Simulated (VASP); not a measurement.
A run of VASP 6.6.1 is set up as follows.

Contents of POSCAR:

```
KTlCr2F6
1.0
    0.0000000000      4.1112300000      4.1112300000
    4.1112300000      0.0000000000      4.1112300000
    4.1112300000      4.1112300000      0.0000000000
F K Cr Tl
6 1 2 1
Direct
    0.7650000000      0.2350000000      0.2350000000
    0.2350000000      0.7650000000      0.2350000000
    0.2350000000      0.7650000000      0.7650000000
    0.7650000000      0.2350000000      0.7650000000
    0.2350000000      0.2350000000      0.7650000000
    0.7650000000      0.7650000000      0.2350000000
    0.5000000000      0.5000000000      0.5000000000
    0.2500000000      0.2500000000      0.2500000000
    0.7500000000      0.7500000000      0.7500000000
    0.0000000000      0.0000000000      0.0000000000
```

INCAR.step1

```
SYSTEM = KTlCr2F6
  ALGO = Normal
  EDIFF = 1E-4
  ENCUT = 520
  GGA = PE
  ISMEAR = -1
  LASPH = .True.
  LCHARG = .False.
  LREAL = .False.
  LWAVE = .True.
  NBANDS = 55
  NELM = 100
  PREC = Accurate
  SIGMA = 0.0699
```

Contents of INCAR.step2:

```
SYSTEM = KTlCr2F6
  ALGO = Normal
  EDIFF = 1E-6
  ENCUT = 520
  ISIF = 2
  ISMEAR = -1
  ISTART = 1
  LASPH = .True.
  LCHARG = .True.
  LELF = .True.
  LMIXTAU = .True.
  LREAL = .False.
  LVHAR = .True.
  LWAVE = .False.
  METAGGA = R2SCAN
  NBANDS = 55
  NELM = 100
  PREC = Accurate
  SIGMA = 0.0699
```

The input KPOINTS:

```
k-points
0
Gamma
  4 4 4
  0 0 0
```

Potentials or basis: VASP PAW PBE potentials, release 64 (F, K_sv, Cr_pv, Tl_d).

Command:

```console
$ cat potpaw_PBE.64/F/POTCAR potpaw_PBE.64/K_sv/POTCAR potpaw_PBE.64/Cr_pv/POTCAR potpaw_PBE.64/Tl_d/POTCAR > POTCAR
$ cp INCAR.step1 INCAR
$ mpirun -np 1 vasp_std > vasp.out
$ cp INCAR.step2 INCAR
$ mpirun -np 1 vasp_std > vasp.out
```

(1) What does it give for the band gap on the k mesh?

(2) Predict the largest force.

Results:

(1) zero (band 44 reaches 5.03 eV, above the bottom of band 45 at 4.89 eV).

(2) 3.848 eV/Å.

Caveat: the PAW data sets were made with another functional, which shifts forces and pressure a little; spin-orbit coupling is left out, which moves the levels of the heavy elements; the run has no spin polarisation; semilocal functionals often make such compounds metallic where correlation or magnetic order opens a gap, which also shifts bond lengths.

Timing: the r2SCAN single point behind this (10 atoms in its input) needed 13 min of wall time on one MPI rank of AMD EPYC 7R43 (Zen 3). The host was shared with other jobs, which can slow a run.
